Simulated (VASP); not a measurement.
LiH:

```xyz
2
Lattice="0.0000 2.0368 2.0368 2.0368 0.0000 2.0368 2.0368 2.0368 0.0000" Properties=species:S:1:pos:R:3 pbc="T T T"
Li    0.0000    0.0000    0.0000
H     2.0368    2.0368    2.0368
```

Base run:

```yaml
Program: VASP 6.6.1
Functional: PBE
Potentials_or_basis: VASP PAW PBE potentials, release 64 (Li_sv, H)
Cutoff: 750 eV
k_mesh: 12 × 12 × 12
Occupations: gaussian, width 0.01 eV
Spin: no spin polarisation
```

Its results: band gap on the k mesh 3.01 eV; pressure -1.8 GPa.

After a change of settings the same cell gave: band gap on the k mesh 4.00 eV; pressure -2.4 GPa. Which change was it?
A. k mesh from 12 × 12 × 12 to 18 × 18 × 18
B. k mesh from 12 × 12 × 12 to 24 × 24 × 24
C. functional from PBE to HSE06; cutoff from 750 eV to 650 eV; k mesh from 12 × 12 × 12 to 8 × 8 × 8
D. k mesh from 12 × 12 × 12 to 6 × 6 × 6

C.

Caveats: the PAW data sets were made with another functional, which shifts forces and pressure a little (at least some runs).

Wall time of the runs with 2 atoms in the input: PBE single point (5 runs), 7.3 to 82 s each; HSE06 single point, 5.6 min. They ran on one MPI rank of Intel Xeon (Emerald Rapids). Launch command: `mpirun -np 1 vasp_std > vasp.out`. Each time covers all that its run computed. The hosts were shared with other jobs.
